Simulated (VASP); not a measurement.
# Al (a cell with a defect) in VASP: relaxation of the atoms with PBE

Aim: the relaxation of the atoms of Al (a cell with a defect) with PBE.

All numbers are computed with VASP 6.6.1; they aren't measurements. Logs are shortened: lines on timing, memory, paths and dates and some standing lists are left out, and cuts for length are marked.

## Step 1: The cell of the first run

The cell holds a defect, 26 atoms: a = 8.573 Å, b = 8.573 Å, c = 8.573 Å, α = 60.00°, β = 60.00°, γ = 60.00°.

## Step 2: Relaxation of the atoms, PBE (atoms taken out)

The input, INCAR:

```
SYSTEM = Al
ALGO     = Fast           ! electronic algorithm
EDIFF    = 1E-6           ! SCF threshold, eV
EDIFFG   = -0.025         ! ionic threshold
ENCUT    = 520            ! plane-wave cutoff, eV
GGA      = PE             ! functional
IBRION   = 2              ! ionic algorithm
ISIF     = 2              ! what is computed and relaxed
ISMEAR   = 0              ! smearing method
LASPH    = .TRUE.         ! aspherical terms in the spheres
LCHARG   = .FALSE.        ! write CHGCAR
LREAL    = Auto         
LWAVE    = .FALSE.        ! write WAVECAR
NELM     = 60             ! most SCF steps
NSW      = 80             ! ionic steps
PREC     = Accurate       ! precision mode
SIGMA    = 0.1            ! smearing width, eV
```

The input, KPOINTS:

```
k-points
0
G
  4 4 4
  0 0 0
```

The input, POSCAR:

```
Al
1.0
    0.0000000000      6.0621852160     -6.0621852160
    6.0621852160      6.0621852160      0.0000000000
    6.0621852160      0.0000000000     -6.0621852160
Al
26
Direct
    0.6666666667      0.3333333333      0.6666666667
    0.6666666667      0.6666666667      0.6666666667
    0.3333333333      1.0000000000      0.6666666667
    0.3333333333      0.3333333333      0.6666666667
    0.3333333333      0.6666666667      0.6666666667
    0.0000000000      0.0000000000      0.6666666667
    0.0000000000      0.3333333333      0.6666666667
    0.0000000000      0.6666666667      0.6666666667
    0.6666666667      1.0000000000      0.3333333333
    0.6666666667      0.3333333333      0.3333333333
    0.6666666667      0.6666666667      0.3333333333
    0.3333333333      0.0000000000      0.3333333333
    0.3333333333      0.3333333333      0.3333333333
    0.3333333333      0.6666666667      0.3333333333
    0.0000000000      0.0000000000      0.3333333333
    0.0000000000      0.3333333333      0.3333333333
    0.0000000000      0.6666666667      0.3333333333
    0.6666666667      0.0000000000      0.0000000000
    0.6666666667      0.3333333333      0.0000000000
    0.6666666667      0.6666666667      0.0000000000
    0.3333333333      0.0000000000      0.0000000000
    0.3333333333      0.3333333333      0.0000000000
    0.3333333333      0.6666666667      0.0000000000
    0.0000000000      0.0000000000      0.0000000000
    0.0000000000      0.3333333333      0.0000000000
    0.0000000000      0.6666666667      0.0000000000
```

Potentials or basis: VASP PAW PBE potentials, release 64 (Al).

Run with:

```sh
cat potpaw_PBE.64/Al/POTCAR > POTCAR
mpirun -np 1 vasp_std > vasp.out
```

OUTCAR:

```text
SYSTEM = Al
   EDIFF = 1E-6
   EDIFFG = -0.025
   ENCUT = 520
   GGA = PE
   IBRION = 2
   ISIF = 2
   ISMEAR = 0
   LASPH = .TRUE.
   LREAL = Auto
   NELM = 60
   NSW = 80
   PREC = Accurate

 ion  position               nearest neighbor table
   1  0.667  0.333  0.667-   6 2.86   7 2.86  18 2.86  19 2.86  16 2.86  22 2.86  11 2.86   5 2.86
                             2 2.86   4 2.86  10 2.86
   2  0.667  0.667  0.667-   8 2.86  20 2.86   3 2.86   9 2.86  17 2.86  19 2.86   7 2.86  23 2.86
                             1 2.86  11 2.86   5 2.86
   3  0.333  0.000  0.667-   4 2.86   5 2.86   6 2.86   7 2.86  21 2.86  23 2.86  24 2.86  13 2.86
                             2 2.86   9 2.86  12 2.86
   4  0.333  0.333  0.667-   3 2.86   7 2.86  21 2.86  22 2.86  25 2.86   8 2.86  13 2.86  14 2.86
                             1 2.86   5 2.86  10 2.86
   5  0.333  0.667  0.667-   3 2.86   6 2.86   8 2.86  23 2.86  26 2.86  12 2.86  22 2.86   4 2.86
                            14 2.86   2 2.86   1 2.86  11 2.86
   6  0.000  0.000  0.667-   1 2.86   3 2.86   5 2.86   7 2.86   8 2.86  18 2.86  24 2.86  26 2.86
                            16 2.86  12 2.86  15 2.86
   7  0.000  0.333  0.667-   1 2.86   3 2.86   4 2.86   6 2.86  19 2.86  24 2.86  25 2.86  13 2.86
                             2 2.86   8 2.86  16 2.86  17 2.86
   8  0.000  0.667  0.667-   2 2.86   5 2.86   6 2.86  20 2.86  26 2.86  15 2.86   4 2.86  25 2.86
                            14 2.86  17 2.86   7 2.86
   9  0.667  0.000  0.333-  10 2.86  11 2.86  15 2.86  17 2.86  18 2.86  19 2.86  24 2.86  13 2.86
[... 21 lines left out ...]
  20  0.667  0.667  0.000-   2 2.86   8 2.86  11 2.86  18 2.86  26 2.86  10 2.86  21 2.86  25 2.86
                            14 2.86  19 2.86  23 2.86
  21  0.333  0.000  0.000-   3 2.86   4 2.86  12 2.86  14 2.86  15 2.86  22 2.86  23 2.86  24 2.86
                            25 2.86  20 2.86  18 2.86
  22  0.333  0.333  0.000-   4 2.86  12 2.86  13 2.86  16 2.86  21 2.86  25 2.86  18 2.86   5 2.86
                             1 2.86  26 2.86  19 2.86  23 2.86
  23  0.333  0.667  0.000-   3 2.86   5 2.86  14 2.86  17 2.86  21 2.86  24 2.86  26 2.86  13 2.86
                             2 2.86  22 2.86  20 2.86  19 2.86
  24  0.000  0.000  0.000-   3 2.86   6 2.86   7 2.86   9 2.86  15 2.86  17 2.86  18 2.86  19 2.86
                            21 2.86  23 2.86  25 2.86  26 2.86
  25  0.000  0.333  0.000-   4 2.86   7 2.86  10 2.86  15 2.86  16 2.86  19 2.86  21 2.86  22 2.86
                            24 2.86  20 2.86   8 2.86  26 2.86
  26  0.000  0.667  0.000-   5 2.86   6 2.86   8 2.86  11 2.86  17 2.86  18 2.86  20 2.86  23 2.86
                            24 2.86  16 2.86  22 2.86  25 2.86

  LATTYP: Found a face centered cubic cell.
 ALAT       =    12.1243704320

  Lattice vectors:

 A1 = (   0.0000000000,   6.0621852160,  -6.0621852160)
 A2 = (   6.0621852160,   6.0621852160,   0.0000000000)
 A3 = (   6.0621852160,   0.0000000000,  -6.0621852160)

Analysis of symmetry for initial positions (statically):
=====================================================================
 Subroutine PRICEL returns:
 Original cell was already a primitive cell.

 Routine SETGRP: Setting up the symmetry group for a
 face centered cubic supercell.

 Subroutine GETGRP returns: Found 48 space group operations
 (whereof  6 operations were pure point group operations)
 out of a pool of 48 trial point group operations.

The static configuration has the point symmetry C_3v.
 The point group associated with its full space group is O_h .

Analysis of symmetry for dynamics (positions and initial velocities):
=====================================================================
 Subroutine PRICEL returns:
 Original cell was already a primitive cell.

 Routine SETGRP: Setting up the symmetry group for a
 face centered cubic supercell.

 Subroutine GETGRP returns: Found 48 space group operations
 (whereof  6 operations were pure point group operations)
 out of a pool of 48 trial point group operations.

The dynamic configuration has the point symmetry C_3v.
 The point group associated with its full space group is O_h .

 Subroutine INISYM returns: Found 48 space group operations
 (whereof  6 operations are pure point group operations),
 and found     1 'primitive' translations

----------------------------------------------------------------------------------------

                                     Primitive cell

  volume of cell :     445.5717

[... 75 lines left out ...]
  Cartesian coordinates                     Fractional coordinates (reciprocal lattice)
    -0.020619627  0.020619627 -0.020619627     0.250000000  0.000000000  0.000000000
     0.020619627  0.020619627  0.020619627     0.000000000  0.250000000  0.000000000
     0.020619627 -0.020619627 -0.020619627     0.000000000  0.000000000  0.250000000

  Length of vectors
     0.035714242  0.035714242  0.035714242

  Shift w.r.t. Gamma in fractional coordinates (k-lattice)
     0.000000000  0.000000000  0.000000000

 Subroutine IBZKPT returns following result:
 ===========================================

 Found      8 irreducible k-points:

 Following reciprocal coordinates:
            Coordinates               Weight
  0.000000  0.000000  0.000000      1.000000
  0.250000  0.000000  0.000000      8.000000
  0.500000  0.000000  0.000000      4.000000
  0.250000  0.250000  0.000000      6.000000
  0.500000  0.250000  0.000000     24.000000
 -0.250000  0.250000  0.000000     12.000000
  0.500000  0.500000  0.000000      3.000000
 -0.250000  0.500000  0.250000      6.000000
   k-points           NKPTS =      8   k-points in BZ     NKDIM =      8   number of bands    NBANDS=     53
   number of dos      NEDOS =    301   number of ions     NIONS =     26
   total plane-waves  NPLWV = 262144
   dimension x,y,z NGX =    64 NGY =   64 NGZ =   64
   dimension x,y,z NGXF=   128 NGYF=  128 NGZF=  128
   ions per type =              26
   NGX,Y,Z   is equivalent  to a cutoff of  12.41, 12.41, 12.41 a.u.
   NGXF,Y,Z  is equivalent  to a cutoff of  24.82, 24.82, 24.82 a.u.
 SYSTEM =  Al
   PREC   = accura    normal or accurate (medium, high low for compatibility)
   ISTART =      0    job   : 0-new  1-cont  2-samecut
   ICHARG =      2    charge: 1-file 2-atom 10-const
   ISPIN  =      1    spin polarized calculation?
   LNONCOLLINEAR =      F non collinear calculations
   LSORBIT =      F    spin-orbit coupling
   LASPH  =      T    aspherical Exc in radial PAW
   ENCUT  =  520.0 eV  38.22 Ry    6.18 a.u.  15.94 15.94 15.94*2*pi/ulx,y,z
   NELM   =     60;   NELMIN=  2; NELMDL= -5     # of ELM steps
   EDIFF  = 0.1E-05   stopping-criterion for ELM
   LREAL  =      T    real-space projection
   EDIFFG = -.3E-01   stopping-criterion for IOM
   NSW    =     80    number of steps for IOM
   IBRION =      2    ionic relax: 0-MD 1-quasi-New 2-CG
   NFREE  =      1    steps in history (QN), initial steepest desc. (CG)
   ISIF   =      2    stress and relaxation
   ISYM   =      2    0-nonsym 1-usesym 2-fastsym
   POTIM  = 0.5000    time-step for ionic-motion
   TEBEG  =    0.0;   TEEND  =   0.0 temperature during run
   PSTRESS=    0.0 pullay stress
   NELECT =      78.0000    total number of electrons
   NUPDOWN=      -1.0000    fix difference up-down
   EMIN   =  10.00;   EMAX   =-10.00  energy-range for DOS
   EFERMI =   0.00;   METHOD = LEGACY
   ISMEAR =     0;   SIGMA  =   0.10  broadening in eV -4-tet -1-fermi 0-gaus
   EFERMI_NEDOS =   21; number of points for ismear=-14 and -15
   IALGO  =     68    algorithm
   IMIX   =      4    mixing-type and parameters
     AMIX     =   0.40;   BMIX     =  1.00
     AMIX_MAG =   1.60;   BMIX_MAG =  1.00
  volume/ion in A,a.u.               =      17.14       115.65
  Fermi-wavevector in a.u.,A,eV,Ry     =   0.915800  1.730611 11.411058  0.838689
  Thomas-Fermi vector in A             =   2.040582
   LORBIT       =      0    0 simple, 1 ext, 2 COOP (PROOUT), +10 PAW based schemes
   GGA     = PE    functional components
   LHFCALC =     F    Hartree Fock is set to
   AEXX    =    0.0000 exact exchange contribution
   IVDW    =     0    specifies the selected vdW correction
   LEPSILON=     F    determine dielectric tensor
   LRPA    =     F    only Hartree local field effects (RPA)
 conjugate gradient relaxation of ions
 non-spin polarized calculation
 RMM-DIIS sequential band-by-band and
 Gauss-broadening in eV      SIGMA  =   0.10
  energy-cutoff  :      520.00
  volume of cell :      445.57
 maximum number of plane-waves:     12039
   NGX = 31   NGY = 31   NGZ = 31

--------------------------------------- Ionic step        1  -------------------------------------------

 number of electron      78.0000000 magnetization

 Free energy of the ion-electron system (eV)
  ---------------------------------------------------
  ext. energy  EPLUGINS =         0.00000000
  ---------------------------------------------------
  free energy    TOTEN  =       -96.69620976 eV

  energy without entropy =      -96.65027002  energy(sigma->0) =      -96.67323989

------------------------ aborting loop because EDIFF is reached ----------------------------------------

  FORCE on cell =-STRESS in cart. coord.  units (eV):
  Direction    XX          YY          ZZ          XY          YZ          ZX
  --------------------------------------------------------------------------------------
  -------------------------------------------------------------------------------------
  Total       -1.5695247     -1.5695247     -1.5695247      0.0000000     -0.0000000     -0.0000000
  in kB       -5.6436637     -5.6436637     -5.6436637      0.0000000     -0.0000000     -0.0000000
  external PRESSURE =      -5.6436637 kB  Pullay stress =       0.0000000 kB
[... 107 lines left out ...]
--------------------------------------- Ionic step        3  -------------------------------------------

 number of electron      78.0000000 magnetization

 Free energy of the ion-electron system (eV)
  ---------------------------------------------------
  ext. energy  EPLUGINS =         0.00000000
  ---------------------------------------------------
  free energy    TOTEN  =       -96.71169115 eV

  energy without entropy =      -96.66281621  energy(sigma->0) =      -96.68725368

 E-fermi :   7.4914     XC(G=0): -10.0248

 val. band max:        7.4787245079   @ k =   0.2500   0.2500   0.0000
 cond. band min:       7.6113781417   @ k =   0.2500   0.0000   0.0000
 fundamental gap:      0.1326536338
 Fermi energy:         7.4913560366

 k-point     1 :       0.0000    0.0000    0.0000
  band No.  band energies     occupation
      1      -3.3880      2.00000
      2      -0.5287      2.00000
      3      -0.5019      2.00000
      4      -0.5019      2.00000
      5      -0.5019      2.00000
      6      -0.4272      2.00000
[... 421 lines left out ...]
     50       9.4498      0.00000
     51       9.6401      0.00000
 [bands above 51 left out]

------------------------ aborting loop because EDIFF is reached ----------------------------------------

  FORCE on cell =-STRESS in cart. coord.  units (eV):
  Direction    XX          YY          ZZ          XY          YZ          ZX
  --------------------------------------------------------------------------------------
  -------------------------------------------------------------------------------------
  Total       -1.7520853     -1.7520853     -1.7520853      0.0000000     -0.0000000      0.0000000
  in kB       -6.3001112     -6.3001112     -6.3001112      0.0000000     -0.0000000      0.0000000
  external PRESSURE =      -6.3001112 kB  Pullay stress =       0.0000000 kB
[... 41 lines left out ...]
  FREE ENERGIE OF THE ION-ELECTRON SYSTEM (eV)
  ---------------------------------------------------
  free  energy   TOTEN  =       -96.7116911489 eV

  energy  without entropy=      -96.6628162108  energy(sigma->0) =      -96.68725368

 reached required accuracy - stopping structural energy minimisation
```

Wall time 14 min (1 thread of Oxide Virtual Turin-like, shared host); peak memory 0.56 GiB.

What came out:

```yaml
Free_energy: -96.7117 eV
Energy_gained_by_relaxing: 0.6 meV/atom
Ionic_steps: 3
Pressure_after_relaxing: -0.6 GPa
Largest_force_after_relaxing: 0.018 eV/Å
Band_gap_on_the_k_mesh: zero (bands 39 and 40 overlap by 0.63 eV)
```

Forces on the atoms (eV/Å):
```
Al  -0.001 -0.001  0.000
Al   0.001  0.001  0.000
Al   0.000  0.001 -0.001
Al  -0.001  0.000 -0.001
Al   0.002 -0.002 -0.002
Al   0.000 -0.001  0.001
Al  -0.002  0.002  0.002
Al   0.001  0.000  0.001
Al   0.001  0.000 -0.001
Al   0.000 -0.001 -0.001
Al  -0.002  0.002 -0.002
Al   0.002  0.002  0.002
Al   0.000  0.000  0.018
Al  -0.002 -0.002  0.002
Al   0.001 -0.001  0.000
Al   0.000  0.018  0.000
Al  -0.018  0.000  0.000
Al  -0.001  0.000  0.001
Al   0.002 -0.002  0.002
Al   0.000  0.001  0.001
Al  -0.001  0.001  0.000
Al   0.018  0.000  0.000
Al   0.000 -0.018  0.000
Al  -0.002 -0.002 -0.002
Al   0.002  0.002 -0.002
Al   0.000  0.000 -0.018
```

The path:
| step | energy change (eV) | largest force (eV/Å) | pressure (GPa) |
| --- | --- | --- | --- |
| 1 | 0.0000 | 0.1187 | -0.56 |
| 2 | -0.0077 | 0.0859 | -0.58 |
| 3 | -0.0155 | 0.0182 | -0.63 |

Final structure:
```yaml
crystal:
  lattice:
    - [0.00000, 6.06219, -6.06219]
    - [6.06219, 6.06219, 0.00000]
    - [6.06219, 0.00000, -6.06219]
  atoms:
    - { symbol: Al, position: [0.66667, 0.33098, 0.66667] }
    - { symbol: Al, position: [0.66667, 0.66902, 0.66667] }
    - { symbol: Al, position: [0.33568, 0.00000, 0.66667] }
    - { symbol: Al, position: [0.33568, 0.33098, 0.66667] }
    - { symbol: Al, position: [0.33312, 0.66645, 0.66730] }
    - { symbol: Al, position: [0.99765, 0.00000, 0.66667] }
    - { symbol: Al, position: [0.00021, 0.33355, 0.66603] }
    - { symbol: Al, position: [0.99765, 0.66902, 0.66667] }
    - { symbol: Al, position: [0.66667, 0.00000, 0.33568] }
    - { symbol: Al, position: [0.66667, 0.33098, 0.33568] }
    - { symbol: Al, position: [0.66730, 0.66645, 0.33312] }
    - { symbol: Al, position: [0.33312, 0.00064, 0.33312] }
    - { symbol: Al, position: [0.33393, 0.33274, 0.33393] }
    - { symbol: Al, position: [0.33312, 0.66645, 0.33312] }
    - { symbol: Al, position: [0.99765, 0.00000, 0.33568] }
    - { symbol: Al, position: [0.99940, 0.33274, 0.33393] }
    - { symbol: Al, position: [0.99940, 0.66726, 0.33393] }
    - { symbol: Al, position: [0.66667, 0.00000, 0.99765] }
    - { symbol: Al, position: [0.66603, 0.33355, 0.00021] }
    - { symbol: Al, position: [0.66667, 0.66902, 0.99765] }
    - { symbol: Al, position: [0.33568, 0.00000, 0.99765] }
    - { symbol: Al, position: [0.33393, 0.33274, 0.99940] }
    - { symbol: Al, position: [0.33393, 0.66726, 0.99940] }
    - { symbol: Al, position: [0.00021, 0.99936, 0.00021] }
    - { symbol: Al, position: [0.00021, 0.33355, 0.00021] }
    - { symbol: Al, position: [0.99940, 0.66726, 0.99940] }
```

Caveat: the cell differs from its parent crystal (atoms taken out).

The gap in the log of VASP goes by the Fermi energy; the results here count the filled bands.